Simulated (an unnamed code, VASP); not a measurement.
Ti in VASP and in the unnamed code

```
CELL_PARAMETERS angstrom
0.00000 2.03554 2.00053
2.00053 0.00000 2.00053
2.00053 2.03554 0.00000
ATOMIC_POSITIONS crystal
Ti 0.00000 0.00000 0.00000
```

Change from the starting cell: normal strain along x +0.0000, normal strain along y +0.0175.

Alike in both runs: task single point; functional LDA; k mesh 20 × 20 × 20; occupations gaussian, width 0.15 eV; no spin polarisation.

|  | VASP | unnamed code |
| --- | --- | --- |
| version | VASP 6.6.1 | unnamed code |
| potentials or method | VASP PAW LDA potentials, release 64 (Ti_sv), cutoff 520 eV | scalar-relativistic, plane waves, PAW |
| valence electrons in the cell | 12 | 12 |

VASP gave:

- gap on the k mesh at the Fermi level (eV): none
- pressure (GPa): -2.1
- traceless stress, the component that is largest in VASP (GPa): -0.40

Q: What did the unnamed code give for the same quantities?

A: gap on the k mesh at the Fermi level (eV): none; pressure (GPa): -2.0; traceless stress, the component that is largest in VASP (GPa): -0.40.

LDA's correlation is that of Perdew and Zunger in VASP and of Perdew and Wang (1992) in the unnamed code. A gap of «none» marks a metal or a gap that the smearing closes.

Run times:

- unnamed code: 3.5 s of wall time on 1 thread of an AMD EPYC 9R45 (Zen 5), started by `dft run input.yaml --threads 1 --pin off --max-ram 2048MiB --backend cpu --events-out ev --progress --plain --runs-dir out`.

Each time is that of a single run on a shared host, so it is rough. A run may also have computed things that aren't shown. The unnamed code was a development build.
